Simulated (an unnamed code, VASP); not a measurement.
## Ti: VASP beside the unnamed code

POSCAR

```
Ti
1.0
    2.0551516152      2.0551516152      0.0000000000
   -2.0551516152      2.0551516152      0.0000000000
    0.0000000000      0.0000000000      4.3569214243
Ti
2
Direct
    0.0000000000      0.0000000000      0.0000000000
    0.5000000000      0.5000000000      0.5000000000
```

Contents of INCAR.step1:

```
PREC = Accurate ; ENCUT = 520
ISMEAR = 0 ; SIGMA = 0.1
LREAL = F ; LASPH = T
NELM = 80 ; NBANDS = 19
GGA = PE ; ALGO = Normal
EDIFF = 1E-4 ; LWAVE = T
LCHARG = F
```

File INCAR.step2:

```
PREC = Accurate ; ENCUT = 520
EDIFF = 1E-6 ; ISMEAR = 0
SIGMA = 0.1 ; LREAL = F
LASPH = T ; NELM = 80
ALGO = Normal ; ISIF = 2
LWAVE = F ; LCHARG = T
METAGGA = R2SCAN ; LMIXTAU = T
LELF = T ; LVHAR = T
NBANDS = 19 ; ISTART = 1
```

The input KPOINTS:

```
regular mesh
0
Gamma
  18 18 12
```

Input for the unnamed code:

```yaml
crystal:
  lattice:
    - [2.0551516152, 2.0551516152, 0.0]
    - [-2.0551516152, 2.0551516152, 0.0]
    - [0.0, 0.0, 4.3569214243]
  atoms:
    - { symbol: Ti, position: [0.0, 0.0, 0.0] }
    - { symbol: Ti, position: [0.5, 0.5, 0.5] }
basis:
  ecutwfc: 500
kpoints:
  mp_grid: { grid: [18, 18, 12] }
hamiltonian:
  xc: r2scan
scf:
  occupations: { method: gaussian, width: 0.1 }
output:
  forces: true
  stress: true
  eigenvalues: true
```

Change from the starting cell: strain along c alone, the other axes held, atoms relaxed: +6.0 %.

Alike in both runs: task single point; functional r2SCAN; k mesh 18 × 18 × 12; occupations gaussian, width 0.1 eV; no spin polarisation.

|  | VASP | unnamed code |
| --- | --- | --- |
| version | VASP 6.6.1 | unnamed code |
| potentials or method | VASP PAW PBE potentials, release 64 (Ti_sv) | scalar-relativistic, plane waves, PAW |
| plane-wave cutoff (eV) | 520 | 500 |
| valence electrons in the cell | 24 | 24 |

```csv
,VASP,unnamed code,unnamed code less VASP
gap on the k mesh at the Fermi level (eV),none,none,-
pressure (GPa),-5.6,-6.0,-0.35
"traceless stress, the component that is largest in VASP (GPa)",-1.38,-1.38,+0.002
```

VASP's potentials were made for PBE, not for r2SCAN. A gap of «none» marks a metal or a gap that the smearing closes.

Run times:

- unnamed code: 44 s of wall time on 1 thread of an AMD EPYC (Zen 3), started by `dft run input.yaml --threads 1 --pin off --max-ram 2560MiB --backend cpu --events-out ev --progress --plain --runs-dir out`.

Each time is that of a single run on a host shared with other jobs, which can slow it. A run may also have computed things that aren't shown. The unnamed code was a development build. These times show the scale of the cost.
